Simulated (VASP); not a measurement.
# In2O3 (R-3c) in VASP: single point with LDA

Aim: the single point of In2O3 with LDA.

Everything below comes from runs of VASP 6.6.1. Logs are shortened: lines on timing, memory, paths and dates and some standing lists are left out, and cuts for length are marked.

**Measured values to compare with.**

“Fabrication and performance enhancement of an In2O3/BiVO4 heterojunction for N-butanol gas sensing applications”, 2024, pmc:11650617 reports, for a powder of In2O3: band gap 3.08 eV (optical).

The runs below are set against these values where they give the same quantity.

## (1) The cell of the first run

The structure is trigonal, space group R-3c (No. 167). The conventional cell has a = 5.462 Å, b = 5.462 Å, c = 14.372 Å, α = 90.00°, β = 90.00°, γ = 120.00°. Within 2.8 Å of In (site symmetry 3) lie 6 O at 2.11 to 2.24 Å. O (site symmetry 2) has 4 In at 2.11 to 2.24 Å and 8 O at 2.80 to 3.08 Å within 3.1 Å.

## (2) Single point, LDA

The input, INCAR:

```
SYSTEM = In2O3
  ALGO = Normal
  EDIFF = 1E-6
  ENCUT = 600
  GGA_COMPAT = .FALSE.
  ISIF = 2
  ISMEAR = 0
  LASPH = .TRUE.
  LCHARG = .FALSE.
  LREAL = .FALSE.
  LWAVE = .FALSE.
  NBANDS = 55
  NELM = 120
  PREC = Accurate
  SIGMA = 0.02
```

The input, KPOINTS:

```
k-points
0
G
  6 6 6
  0 0 0
```

The input, POSCAR:

```
In2O3
1.0
    2.7308930628      1.5766818450      4.7907170258
   -2.7308930628      1.5766818450      4.7907170258
    0.0000000000     -3.1533636899      4.7907170258
In O
4 6
Direct
    0.3576778983      0.3576778983      0.3576778983
    0.1423221017      0.1423221017      0.1423221017
    0.6423221017      0.6423221017      0.6423221017
    0.8576778983      0.8576778983      0.8576778983
    0.5455326733      0.9544673267      0.2500000000
    0.2500000000      0.5455326733      0.9544673267
    0.9544673267      0.2500000000      0.5455326733
    0.4544673267      0.0455326733      0.7500000000
    0.7500000000      0.4544673267      0.0455326733
    0.0455326733      0.7500000000      0.4544673267
```

Potentials or basis: VASP PAW LDA potentials, release 64 (In_d, O).

Run with:

```bash
$ cat potpaw_LDA.64/In_d/POTCAR potpaw_LDA.64/O/POTCAR > POTCAR
$ mpirun -np 1 vasp_std > vasp.out
```

OUTCAR:

```text
SYSTEM = In2O3
   EDIFF = 1E-6
   ENCUT = 600
   ISIF = 2
   ISMEAR = 0
   LASPH = .TRUE.
   LREAL = .FALSE.
   NELM = 120
   PREC = Accurate

 ion  position               nearest neighbor table
   1  0.358  0.358  0.358-  10 2.11   8 2.11   9 2.11   5 2.24   6 2.24   7 2.24   2 3.10   3 3.23
                             3 3.23   3 3.23   2 3.58   2 3.58   2 3.58   4 3.96   4 3.96   4 3.96
   2  0.142  0.142  0.142-   9 2.11   8 2.11  10 2.11   5 2.24   7 2.24   6 2.24   1 3.10   4 3.23
                             4 3.23   4 3.23   1 3.58   1 3.58   1 3.58   3 3.96   3 3.96   3 3.96
   3  0.642  0.642  0.642-   7 2.11   5 2.11   6 2.11   8 2.24   9 2.24  10 2.24   4 3.10   1 3.23
                             1 3.23   1 3.23   4 3.58   4 3.58   4 3.58   2 3.96   2 3.96   2 3.96
   4  0.858  0.858  0.858-   6 2.11   5 2.11   7 2.11   8 2.24  10 2.24   9 2.24   3 3.10   2 3.23
                             2 3.23   2 3.23   3 3.58   3 3.58   3 3.58   1 3.96   1 3.96   1 3.96
   5  0.546  0.954  0.250-   3 2.11   4 2.11   1 2.24   2 2.24
   6  0.250  0.546  0.954-   4 2.11   3 2.11   1 2.24   2 2.24
   7  0.954  0.250  0.546-   3 2.11   4 2.11   2 2.24   1 2.24
   8  0.454  0.046  0.750-   1 2.11   2 2.11   3 2.24   4 2.24
   9  0.750  0.454  0.046-   2 2.11   1 2.11   3 2.24   4 2.24
  10  0.046  0.750  0.454-   1 2.11   2 2.11   4 2.24   3 2.24

  LATTYP: Found a trigonal (rhomboedric) cell.
 ALAT       =     5.7353877098
 COS(alpha) =     0.5465662719

  Lattice vectors:

 A1 = (   2.7308930628,   1.5766818450,   4.7907170258)
 A2 = (  -2.7308930628,   1.5766818450,   4.7907170258)
 A3 = (   0.0000000000,  -3.1533636899,   4.7907170258)

Analysis of symmetry for initial positions (statically):
=====================================================================
 Subroutine PRICEL returns:
 Original cell was already a primitive cell.

 Routine SETGRP: Setting up the symmetry group for a
 trigonal (rhombohedral) supercell.

 Subroutine GETGRP returns: Found 12 space group operations
 (whereof  6 operations were pure point group operations)
 out of a pool of 12 trial point group operations.

The static configuration has the point symmetry S_6 .
 The point group associated with its full space group is D_3d.

Analysis of symmetry for dynamics (positions and initial velocities):
=====================================================================
 Subroutine PRICEL returns:
 Original cell was already a primitive cell.

 Routine SETGRP: Setting up the symmetry group for a
 trigonal (rhombohedral) supercell.

 Subroutine GETGRP returns: Found 12 space group operations
 (whereof  6 operations were pure point group operations)
 out of a pool of 12 trial point group operations.
[... 131 lines left out ...]
   EMIN   =  10.00;   EMAX   =-10.00  energy-range for DOS
   EFERMI =   0.00;   METHOD = LEGACY
   ISMEAR =     0;   SIGMA  =   0.02  broadening in eV -4-tet -1-fermi 0-gaus
   EFERMI_NEDOS =   21; number of points for ismear=-14 and -15
   IALGO  =     38    algorithm
   IMIX   =      4    mixing-type and parameters
     AMIX     =   0.40;   BMIX     =  1.00
     AMIX_MAG =   1.60;   BMIX_MAG =  1.00
  volume/ion in A,a.u.               =      12.38        83.52
  Fermi-wavevector in a.u.,A,eV,Ry     =   1.461175  2.761220 29.048876  2.135032
  Thomas-Fermi vector in A             =   2.577538
   LORBIT       =      0    0 simple, 1 ext, 2 COOP (PROOUT), +10 PAW based schemes
   GGA     = CA    functional components
   LHFCALC =     F    Hartree Fock is set to
   AEXX    =    0.0000 exact exchange contribution
   IVDW    =     0    specifies the selected vdW correction
   LEPSILON=     F    determine dielectric tensor
   LRPA    =     F    only Hartree local field effects (RPA)
 non-spin polarized calculation
 Gauss-broadening in eV      SIGMA  =   0.02
  energy-cutoff  :      600.00
  volume of cell :      123.77
 maximum number of plane-waves:      4157
 NGX is ok and might be reduce to    48

 number of electron      87.9999994 magnetization

 Free energy of the ion-electron system (eV)
  ---------------------------------------------------
  ext. energy  EPLUGINS =         0.00000000
  ---------------------------------------------------
  free energy    TOTEN  =       -63.67635285 eV

  energy without entropy =      -63.67635285  energy(sigma->0) =      -63.67635285

 E-fermi :   5.6694     XC(G=0): -11.8570

 val. band max:        5.5428698580   @ k =   0.3333   0.0000   0.0000
 cond. band min:       6.8560704280   @ k =   0.0000   0.0000   0.0000
 fundamental gap:      1.3132005700
 Fermi energy:         5.6694425126

 k-point     1 :       0.0000    0.0000    0.0000
  band No.  band energies     occupation
      1     -12.0163      2.00000
      2     -11.0373      2.00000
      3     -11.0373      2.00000
      4     -10.7938      2.00000
      5     -10.7938      2.00000
      6     -10.6949      2.00000
[... 1381 lines left out ...]
     54      16.0119      0.00000
     55      16.7285      0.00000

 [... further k-points ...]

------------------------ aborting loop because EDIFF is reached ----------------------------------------

  FORCE on cell =-STRESS in cart. coord.  units (eV):
  Direction    XX          YY          ZZ          XY          YZ          ZX
  --------------------------------------------------------------------------------------
  -------------------------------------------------------------------------------------
  Total        0.4920194      0.4920194      0.3629513      0.0000000      0.0000000     -0.0000000
  in kB        6.3693085      6.3693085      4.6984913      0.0000000      0.0000000     -0.0000000
  external PRESSURE =       5.8123694 kB  Pullay stress =       0.0000000 kB

 VOLUME and BASIS-vectors are now :
 -----------------------------------------------------------------------------
  energy-cutoff  :      600.00
  volume of cell :      123.77
      direct lattice vectors                 reciprocal lattice vectors
     2.730893063  1.576681845  4.790717026     0.183090289  0.105707228  0.069579007
    -2.730893063  1.576681845  4.790717026    -0.183090289  0.105707228  0.069579007
     0.000000000 -3.153363690  4.790717026     0.000000000 -0.211414455  0.069579007

 POSITION                                       TOTAL-FORCE (eV/Angst)
 -----------------------------------------------------------------------------------
      0.00000      0.00000      5.14060         0.000000     -0.000000     -0.000330
      0.00000      0.00000      2.04547         0.000000      0.000000      0.000330
      0.00000      0.00000      9.23155         0.000000      0.000000      0.000330
      0.00000      0.00000     12.32668         0.000000     -0.000000     -0.000330
     -1.11676      1.57668      8.38375        -0.004162     -0.000000      0.000000
     -0.80707     -1.75548      8.38375         0.002081     -0.003605     -0.000000
      1.92382      0.17880      8.38375         0.002081      0.003605     -0.000000
      1.11676     -1.57668      5.98840         0.004162     -0.000000     -0.000000
      0.80707      1.75548      5.98840        -0.002081      0.003605     -0.000000
     -1.92382     -0.17880      5.98840        -0.002081     -0.003605     -0.000000
 -----------------------------------------------------------------------------------
    total drift:                               -0.000000     -0.000000      0.000000

  FREE ENERGIE OF THE ION-ELECTRON SYSTEM (eV)
  ---------------------------------------------------
  free  energy   TOTEN  =       -63.6763528504 eV

  energy  without entropy=      -63.6763528504  energy(sigma->0) =      -63.67635285
```

OSZICAR:

```text
N       E                     dE             d eps       ncg     rms          rms(c)
DAV:   1     0.133343358985E+04    0.13334E+04   -0.44736E+04  3617   0.256E+03
DAV:   2     0.212847292817E+03   -0.11206E+04   -0.10686E+04  3592   0.696E+02
DAV:   3    -0.498883658110E+02   -0.26274E+03   -0.25427E+03  3878   0.287E+02
DAV:   4    -0.728850550147E+02   -0.22997E+02   -0.22769E+02  4856   0.912E+01
DAV:   5    -0.733659398745E+02   -0.48088E+00   -0.47999E+00  4616   0.141E+01    0.235E+01
DAV:   6    -0.638028402231E+02    0.95631E+01   -0.35015E+01  5444   0.626E+01    0.192E+01
DAV:   7    -0.638294872626E+02   -0.26647E-01   -0.35158E+00  4131   0.112E+01    0.456E+00
DAV:   8    -0.637223810139E+02    0.10711E+00   -0.30583E-01  5433   0.350E+00    0.227E+00
DAV:   9    -0.636791207309E+02    0.43260E-01   -0.53346E-02  5521   0.297E+00    0.446E-01
DAV:  10    -0.636761824846E+02    0.29382E-02   -0.17429E-02  5217   0.131E+00    0.127E-01
DAV:  11    -0.636763911692E+02   -0.20868E-03   -0.16313E-03  4512   0.241E-01    0.733E-02
DAV:  12    -0.636763518908E+02    0.39278E-04   -0.23643E-04  5640   0.116E-01    0.279E-02
DAV:  13    -0.636763530222E+02   -0.11315E-05   -0.15709E-05  5032   0.354E-02    0.552E-03
DAV:  14    -0.636763528504E+02    0.17186E-06   -0.71829E-07  2440   0.759E-03
   1 F= -.63676353E+02 E0= -.63676353E+02  d E =-.127060E-20
```

stdout:

```text
POSCAR found type information on POSCAR InO
 POSCAR found :  2 types and      10 ions
 scaLAPACK will be used
 LDA part: xc-table for (Slater(with rela. corr.)+CA(PZ))
 , standard interpolation
 POSCAR, INCAR and KPOINTS ok, starting setup
 FFT: planning ... GRIDC
 FFT: planning ... GRID_SOFT
 FFT: planning ... GRID
 WAVECAR not read
 entering main loop
```

Run time: 4.9 min. Hardware: 1 thread of Intel Xeon Platinum 8259CL at 2.50GHz (Skylake/Cascade Lake), shared host; peak memory 0.37 GiB.

Results:

| Item | Value |
| --- | --- |
| Free energy | -63.6764 eV |
| Pressure | 0.6 GPa |
| Largest force | 0.004 eV/Å |
| Band gap on the k mesh | 1.31 eV (least direct gap 1.34 eV) |

Forces on the atoms (eV/Å):
```
In   0.000  0.000  0.000
In   0.000  0.000  0.000
In   0.000  0.000  0.000
In   0.000  0.000  0.000
O   -0.004  0.000  0.000
O    0.002 -0.004  0.000
O    0.002  0.004  0.000
O    0.004  0.000  0.000
O   -0.002  0.004  0.000
O   -0.002 -0.004  0.000
```

Caveat: spin-orbit coupling is left out, which moves the levels of the heavy elements.

## (3) Against experiment

Step 2. Against the measured gap of In2O3, 3.08 eV (optical; powder; “Fabrication and performance enhancement of an In2O3/BiVO4 heterojunction for N-butanol gas sensing applications”, 2024, pmc:11650617), the calculated 1.31 eV is off by -1.77 eV. So large a miss can be the level of theory's own, or it may mean another phase, state or a wrong row. Spin-orbit coupling on In is left out. The value is that of LDA on a finite k mesh, which can miss the band edges, without temperature or zero-point motion. Semilocal functionals fall short of measured gaps as a rule.
